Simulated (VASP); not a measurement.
Crystal: C.

```
C
1.0
     5.85155    0.00000    0.00000
    -2.92578    5.06759    0.00000
     0.00000    0.00000    2.21633
C
12
Cartesian
  3.3989 2.7306 1.7354
  2.4526 2.7306 0.4809
  -0.6653 4.3088 0.4809
  3.5910 0.7588 1.7354
  -1.1384 3.4893 1.7354
  1.1384 3.4893 0.4809
  2.2605 0.7588 0.4809
  0.4732 2.3370 1.7354
  -0.4732 2.3370 0.4809
  0.6653 4.3088 1.7354
  4.0642 1.5783 0.4809
  1.7874 1.5783 1.7354
```

The cell was generated, and may not be a known phase.

```yaml
Program: VASP 6.6.1
Task: relaxation of cell and atoms
Functional: PBE
Potentials_or_basis: VASP PAW PBE potentials, release 64 (C_h)
Cutoff: 1300 eV
k_mesh: 3 × 3 × 8
Occupations: gaussian, width 0.1 eV
Spin: no spin polarisation
```

At the start: pressure 135.3 GPa; volume 5.48 Å³/atom.

Question: How do energy, volume and symmetry change on relaxing?

Answer: Over 47 steps the energy falls by 2459.7 meV/atom and the volume is 9.83 Å³/atom (+79.4 %); space group P-31m (No. 162, to 0.1 Å) before, P6_3/mcm (No. 193, to 0.1 Å).

Step by step:
```csv
step,energy change (eV),largest force (eV/Å),pressure (GPa),volume (Å³)
1,0.0000,7.4004,135.32,65.72
3,-15.4403,5.6905,-32.05,92.91
5,-23.6446,4.1938,-24.98,94.53
7,-27.2309,3.3669,12.16,87.69
9,-28.2218,0.8870,9.70,88.84
11,-28.5796,0.9827,1.69,92.96
13,-28.8386,0.7858,-1.20,96.64
15,-29.1258,0.6406,-0.46,100.04
17,-29.3281,0.3722,3.10,103.99
19,-29.3805,0.4246,1.82,105.95
21,-29.4273,0.4075,0.08,108.73
23,-29.4594,0.2137,-0.82,110.88
25,-29.4757,0.1949,0.76,111.39
27,-29.4858,0.0925,1.21,112.13
29,-29.4921,0.1048,0.12,113.15
31,-29.4979,0.0985,-0.54,114.11
33,-29.5026,0.0987,0.05,114.67
35,-29.5063,0.0651,0.67,115.06
37,-29.5104,0.0712,0.45,115.90
39,-29.5129,0.0755,-0.03,116.79
41,-29.5146,0.0629,-0.03,117.21
43,-29.5155,0.0675,0.02,117.59
45,-29.5161,0.0403,0.09,117.69
47,-29.5165,0.0350,0.13,117.91
```

Final structure:
```
CELL_PARAMETERS angstrom
7.43730 0.00000 0.00000
-3.71865 6.44089 0.00000
0.00000 0.00000 2.46144
ATOMIC_POSITIONS crystal
C 0.88781 0.67791 0.75002
C 0.79010 0.67791 0.24998
C 0.20990 0.88781 0.24998
C 0.79010 0.11219 0.75002
C 0.11219 0.79010 0.75002
C 0.67791 0.79010 0.24998
C 0.32209 0.11219 0.24998
C 0.20990 0.32209 0.75002
C 0.11219 0.32209 0.24998
C 0.67791 0.88781 0.75002
C 0.88781 0.20990 0.24998
C 0.32209 0.20990 0.75002
```

Caveat: the volume moved by over 15 % at a fixed basis, so the end points are rough.

Timing: the PBE cell relaxation behind this (12 atoms in its input) took 50 min on one MPI rank of Intel Xeon Platinum 8488C (Sapphire Rapids). The command was `mpirun -np 1 vasp_std > vasp.out`. The host was shared with other jobs, which can slow a run.
